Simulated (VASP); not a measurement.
# InBiSe4 (F-43m) in VASP: single point with PBE

Aim: the single point of InBiSe4 with PBE.

All numbers are computed with VASP 6.6.1; they aren't measurements. Logs are shortened: lines on timing, memory, paths and dates and some standing lists are left out, and cuts for length are marked.

## Step 1: The cell of the first run

Symmetry: F-43m, No. 216, cubic system. Conventional cell: a = 8.408 Å, b = 8.408 Å, c = 8.408 Å, α = 90.00°, β = 90.00°, γ = 90.00°. Within 4.6 Å of In (site symmetry -43m) lie 12 Se at 3.50 Å and 4 Bi at 3.64 Å. Within 4.6 Å of Bi (site symmetry -43m) lie 12 Se at 3.47 Å and 4 In at 3.64 Å. Se (site symmetry 3m) has 6 Se at 2.81 to 3.13 Å and 3 Bi at 3.47 Å and 3 In at 3.50 Å within 3.7 Å.

The cell was generated, and may not be a known phase.

## Step 2: Single point, PBE

Contents of INCAR:

```
PREC = Accurate ; ENCUT = 500
EDIFF = 1E-6 ; ISMEAR = 0
SIGMA = 0.15 ; LREAL = F
LASPH = T ; NELM = 120
ALGO = Normal ; ISIF = 2
LWAVE = F ; LCHARG = F
GGA = PE ; NBANDS = 35
GGA_COMPAT = F
```

Contents of KPOINTS:

```
regular mesh
0
Gamma
  3 3 3
```

Contents of POSCAR:

```
InBiSe4
1.0
    0.0000000000      4.2038495806      4.2038495806
    4.2038495806      0.0000000000      4.2038495806
    4.2038495806      4.2038495806      0.0000000000
In Bi Se
1 1 4
Direct
    0.0000000000      0.0000000000      0.0000000000
    0.7500000000      0.7500000000      0.7500000000
    0.3817081917      0.3817081917      0.8548754250
    0.8548754250      0.3817081917      0.3817081917
    0.3817081917      0.3817081917      0.3817081917
    0.3817081917      0.8548754250      0.3817081917
```

Potentials or basis: VASP PAW PBE potentials, release 64 (In_d, Bi_d, Se).

Command:

```sh
$ cat potpaw_PBE.64/In_d/POTCAR potpaw_PBE.64/Bi_d/POTCAR potpaw_PBE.64/Se/POTCAR > POTCAR
$ mpirun -np 1 vasp_std > vasp.out
```

OUTCAR:

```text
PREC = Accurate
   ENCUT = 500
   EDIFF = 1E-6
   ISMEAR = 0
   LREAL = F
   LASPH = T
   NELM = 120
   ISIF = 2
   GGA = PE

 ion  position               nearest neighbor table
   1  0.000  0.000  0.000-   2 3.64   2 3.64   2 3.64   2 3.64
   2  0.750  0.750  0.750-   1 3.64   1 3.64   1 3.64   1 3.64
   3  0.382  0.382  0.855-
   4  0.855  0.382  0.382-
   5  0.382  0.382  0.382-
   6  0.382  0.855  0.382-

  LATTYP: Found a face centered cubic cell.
 ALAT       =     8.4076991612

  Lattice vectors:

 A1 = (   0.0000000000,   4.2038495806,   4.2038495806)
 A2 = (   4.2038495806,   0.0000000000,   4.2038495806)
 A3 = (   4.2038495806,   4.2038495806,   0.0000000000)

Analysis of symmetry for initial positions (statically):
=====================================================================
 Subroutine PRICEL returns:
 Original cell was already a primitive cell.

 Routine SETGRP: Setting up the symmetry group for a
 face centered cubic supercell.

 Subroutine GETGRP returns: Found 24 space group operations
 (whereof 24 operations were pure point group operations)
 out of a pool of 48 trial point group operations.

The static configuration has the point symmetry T_d .

Analysis of symmetry for dynamics (positions and initial velocities):
=====================================================================
 Subroutine PRICEL returns:
 Original cell was already a primitive cell.

 Routine SETGRP: Setting up the symmetry group for a
 face centered cubic supercell.

 Subroutine GETGRP returns: Found 24 space group operations
 (whereof 24 operations were pure point group operations)
 out of a pool of 48 trial point group operations.

The dynamic configuration has the point symmetry T_d .

 Subroutine INISYM returns: Found 24 space group operations
 (whereof 24 operations are pure point group operations),
 and found     1 'primitive' translations

----------------------------------------------------------------------------------------

                                     Primitive cell

  volume of cell :     148.5838

  direct lattice vectors                    reciprocal lattice vectors
     0.000000000  4.203849581  4.203849581    -0.118938604  0.118938604  0.118938604
     4.203849581  0.000000000  4.203849581     0.118938604 -0.118938604  0.118938604
     4.203849581  4.203849581  0.000000000     0.118938604  0.118938604 -0.118938604

  length of vectors
     5.945141091  5.945141091  5.945141091     0.206007705  0.206007705  0.206007705

  position of ions in fractional coordinates (direct lattice)
     0.000000000  0.000000000  0.000000000
     0.750000000  0.750000000  0.750000000
     0.381708192  0.381708192  0.854875425
     0.854875425  0.381708192  0.381708192
     0.381708192  0.381708192  0.381708192
     0.381708192  0.854875425  0.381708192

  ion indices of the primitive-cell ions
   primitive index   ion index
                 1           1
                 2           2
                 3           3
                 4           4
                 5           5
                 6           6

----------------------------------------------------------------------------------------

 KPOINTS: regular mesh

Automatic generation of k-mesh.
 Grid dimensions read from file:
 generate k-points for:    3    3    3

 Generating k-lattice:

  Cartesian coordinates                     Fractional coordinates (reciprocal lattice)
    -0.039646201  0.039646201  0.039646201     0.333333333  0.000000000  0.000000000
     0.039646201 -0.039646201  0.039646201     0.000000000  0.333333333  0.000000000
     0.039646201  0.039646201 -0.039646201     0.000000000  0.000000000  0.333333333

  Length of vectors
     0.068669235  0.068669235  0.068669235

  Shift w.r.t. Gamma in fractional coordinates (k-lattice)
     0.000000000  0.000000000  0.000000000

 Subroutine IBZKPT returns following result:
 ===========================================

 Found      4 irreducible k-points:

 Following reciprocal coordinates:
            Coordinates               Weight
  0.000000  0.000000  0.000000      1.000000
  0.333333  0.000000  0.000000      8.000000
  0.333333  0.333333  0.000000      6.000000
 -0.333333  0.333333  0.000000     12.000000
   k-points           NKPTS =      4   k-points in BZ     NKDIM =      4   number of bands    NBANDS=     35
   number of dos      NEDOS =    301   number of ions     NIONS =      6
   total plane-waves  NPLWV = 110592
   dimension x,y,z NGX =    48 NGY =   48 NGZ =   48
   dimension x,y,z NGXF=    96 NGYF=   96 NGZF=   96
   ions per type =               1   1   4
   NGX,Y,Z   is equivalent  to a cutoff of  13.42, 13.42, 13.42 a.u.
   NGXF,Y,Z  is equivalent  to a cutoff of  26.84, 26.84, 26.84 a.u.
 SYSTEM =  unknown system
   PREC   = accura    normal or accurate (medium, high low for compatibility)
   ISTART =      0    job   : 0-new  1-cont  2-samecut
   ICHARG =      2    charge: 1-file 2-atom 10-const
   ISPIN  =      1    spin polarized calculation?
   LNONCOLLINEAR =      F non collinear calculations
   LSORBIT =      F    spin-orbit coupling
   LASPH  =      T    aspherical Exc in radial PAW
   ENCUT  =  500.0 eV  36.75 Ry    6.06 a.u.  10.84 10.84 10.84*2*pi/ulx,y,z
   NELM   =    120;   NELMIN=  2; NELMDL= -5     # of ELM steps
   EDIFF  = 0.1E-05   stopping-criterion for ELM
   LREAL  =      F    real-space projection
   EDIFFG = 0.1E-04   stopping-criterion for IOM
   NSW    =      0    number of steps for IOM
   IBRION =     -1    ionic relax: 0-MD 1-quasi-New 2-CG
   NFREE  =      0    steps in history (QN), initial steepest desc. (CG)
   ISIF   =      2    stress and relaxation
   ISYM   =      2    0-nonsym 1-usesym 2-fastsym
   POTIM  = 0.5000    time-step for ionic-motion
   TEBEG  =    0.0;   TEEND  =   0.0 temperature during run
   PSTRESS=    0.0 pullay stress
   NELECT =      52.0000    total number of electrons
   NUPDOWN=      -1.0000    fix difference up-down
   EMIN   =  10.00;   EMAX   =-10.00  energy-range for DOS
   EFERMI =   0.00;   METHOD = LEGACY
   ISMEAR =     0;   SIGMA  =   0.15  broadening in eV -4-tet -1-fermi 0-gaus
   EFERMI_NEDOS =   21; number of points for ismear=-14 and -15
   IALGO  =     38    algorithm
   IMIX   =      4    mixing-type and parameters
     AMIX     =   0.40;   BMIX     =  1.00
     AMIX_MAG =   1.60;   BMIX_MAG =  1.00
  volume/ion in A,a.u.               =      24.76       167.12
  Fermi-wavevector in a.u.,A,eV,Ry     =   1.153680  2.180139 18.109056  1.330978
  Thomas-Fermi vector in A             =   2.290322
   LORBIT       =      0    0 simple, 1 ext, 2 COOP (PROOUT), +10 PAW based schemes
   GGA     = PE    functional components
   LHFCALC =     F    Hartree Fock is set to
   AEXX    =    0.0000 exact exchange contribution
   IVDW    =     0    specifies the selected vdW correction
   LEPSILON=     F    determine dielectric tensor
   LRPA    =     F    only Hartree local field effects (RPA)
 non-spin polarized calculation
 Gauss-broadening in eV      SIGMA  =   0.15
  energy-cutoff  :      500.00
  volume of cell :      148.58
 maximum number of plane-waves:      3771
 NGX is ok and might be reduce to    48

 number of electron      52.0000003 magnetization

 Free energy of the ion-electron system (eV)
  ---------------------------------------------------
  ext. energy  EPLUGINS =         0.00000000
  ---------------------------------------------------
  free energy    TOTEN  =       -18.42091258 eV

  energy without entropy =      -18.38940709  energy(sigma->0) =      -18.40515984

 E-fermi :   5.7558     XC(G=0): -10.0892

 val. band max:        5.6856822843   @ k =  -0.3333   0.3333   0.0000
 cond. band min:       6.0546507536   @ k =   0.3333   0.3333   0.0000
 fundamental gap:      0.3689684693
 Fermi energy:         5.7558037267

 k-point     1 :       0.0000    0.0000    0.0000
  band No.  band energies     occupation
      1     -17.7274      2.00000
      2     -17.7274      2.00000
      3     -17.7274      2.00000
      4     -17.7165      2.00000
      5     -17.7165      2.00000
      6      -9.5996      2.00000
[... 27 lines left out ...]
     34      10.7803      0.00000
     35      12.4330      0.00000

 k-point     2 :       0.3333    0.0000    0.0000
  band No.  band energies     occupation
      1     -17.7274      2.00000
      2     -17.7271      2.00000
      3     -17.7271      2.00000
      4     -17.7165      2.00000
      5     -17.7165      2.00000
      6      -9.2271      2.00000
[... 27 lines left out ...]
     34      10.0722      0.00000
     35      13.1398      0.00000

 k-point     3 :       0.3333    0.3333    0.0000
  band No.  band energies     occupation
      1     -17.7277      2.00000
      2     -17.7269      2.00000
      3     -17.7269      2.00000
      4     -17.7169      2.00000
      5     -17.7163      2.00000
      6      -9.1053      2.00000
[... 27 lines left out ...]
     34       9.4770      0.00000
     35      12.3426      0.00000

 k-point     4 :      -0.3333    0.3333    0.0000
  band No.  band energies     occupation
      1     -17.7275      2.00000
      2     -17.7269      2.00000
      3     -17.7269      2.00000
      4     -17.7168      2.00000
      5     -17.7164      2.00000
      6      -8.9099      2.00000
[... 27 lines left out ...]
     34       9.6692      0.00000
     35      12.8354      0.00000

------------------------ aborting loop because EDIFF is reached ----------------------------------------

  FORCE on cell =-STRESS in cart. coord.  units (eV):
  Direction    XX          YY          ZZ          XY          YZ          ZX
  --------------------------------------------------------------------------------------
  -------------------------------------------------------------------------------------
  Total        0.0166406      0.0166406      0.0166406      0.0000000      0.0000000     -0.0000000
  in kB        0.1794353      0.1794353      0.1794353      0.0000000      0.0000000     -0.0000000
  external PRESSURE =       0.1794353 kB  Pullay stress =       0.0000000 kB

 VOLUME and BASIS-vectors are now :
 -----------------------------------------------------------------------------
  energy-cutoff  :      500.00
  volume of cell :      148.58
      direct lattice vectors                 reciprocal lattice vectors
     0.000000000  4.203849581  4.203849581    -0.118938604  0.118938604  0.118938604
     4.203849581  0.000000000  4.203849581     0.118938604 -0.118938604  0.118938604
     4.203849581  4.203849581  0.000000000     0.118938604  0.118938604 -0.118938604

 POSITION                                       TOTAL-FORCE (eV/Angst)
 -----------------------------------------------------------------------------------
      0.00000      0.00000      0.00000        -0.000000      0.000000     -0.000000
      6.30577      6.30577      6.30577        -0.000000      0.000000     -0.000000
      5.19841      5.19841      3.20929         0.047295      0.047295     -0.047295
      3.20929      5.19841      5.19841        -0.047295      0.047295      0.047295
      3.20929      3.20929      3.20929        -0.047295     -0.047295     -0.047295
      5.19841      3.20929      5.19841         0.047295     -0.047295      0.047295
 -----------------------------------------------------------------------------------
    total drift:                               -0.000000     -0.000000     -0.000000

  FREE ENERGIE OF THE ION-ELECTRON SYSTEM (eV)
  ---------------------------------------------------
  free  energy   TOTEN  =       -18.4209125850 eV

  energy  without entropy=      -18.3894070852  energy(sigma->0) =      -18.40515984
```

Run time: 49 s. Hardware: 1 thread of Intel Xeon 8481C, shared host; peak memory 0.31 GiB.

Results:

| Property | Result |
| --- | --- |
| Free energy | -18.4209 eV |
| Pressure | 0.0 GPa |
| Largest force | 0.082 eV/Å |
| Band gap on the k mesh | zero (bands 26 and 27 overlap by 1.05 eV) |

Forces on the atoms (eV/Å):
```
In   0.000  0.000  0.000
Bi   0.000  0.000  0.000
Se   0.047  0.047 -0.047
Se  -0.047  0.047  0.047
Se  -0.047 -0.047 -0.047
Se   0.047 -0.047  0.047
```

Caveat: the k points lie up to 0.43 Å⁻¹ apart, too coarse for converged energies and pressures of a metal; spin-orbit coupling is left out, which moves the levels of the heavy elements.

The gap in the log of VASP goes by the Fermi energy; the results here count the filled bands.